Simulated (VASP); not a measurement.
**SnSe: single point with r2SCAN**

SnSe, a slab with vacuum:

```
Sn Se
1.0
     4.60571    0.00000    0.00000
     0.00000    4.07793    0.00000
     0.00000    0.00000   28.96767
Sn Se
2 2
Direct
  0.09649 0.00000 0.37882
  0.59649 0.50000 0.27708
  0.50351 0.50000 0.36927
  0.00351 0.00000 0.28663
```

This cell differs from its parent crystal: uniaxial y strain -2.0%.

```yaml
Program: VASP 6.6.1
Task: single point
Functional: r2SCAN
Potentials_or_basis: VASP PAW PBE potentials, release 64 (Sn_d, Se)
Cutoff: 440 eV
k_mesh: 6 × 6 × 1
Occupations: gaussian, width 0.01 eV
Spin: no spin polarisation
```

* Largest force: 0.021 eV/Å
* Band gap on the k mesh: 1.68 eV (least direct gap 1.84 eV)

Forces in eV/Å, atoms in the order of the input:
```
Sn  -0.015  0.000  0.015
Sn  -0.015  0.000 -0.015
Se   0.015  0.000  0.008
Se   0.015  0.000 -0.008
```

Levels at points of the mesh, in eV from the valence-band top:
| k point | band 18 | band 19 | band 20 | band 21 | band 22 | band 23 |
| --- | --- | --- | --- | --- | --- | --- |
| (0.00, 0.00, 0.00) | -1.76 | -1.52 | -0.12 | 1.72 | 3.48 | 3.96 |
| (0.50, 0.00, 0.00) | -1.72 | -0.18 | -0.18 | 2.21 | 2.21 | 3.35 |
| (0.00, 0.50, 0.00) | -1.94 | -0.74 | -0.74 | 1.72 | 1.72 | 2.72 |
| (0.50, 0.50, 0.00) | -3.32 | -1.45 | -1.45 | 3.56 | 3.56 | 4.83 |

Wall time 25 min on 1 thread of Oxide Virtual Turin-like Processor, with other jobs on the host, peak memory 0.53 GiB.

Caveat: the cell differs from its parent crystal (uniaxial y strain -2.0%); the PAW data sets were made with another functional, which shifts forces and pressure a little; spin-orbit coupling is left out, which moves the levels of the heavy elements.
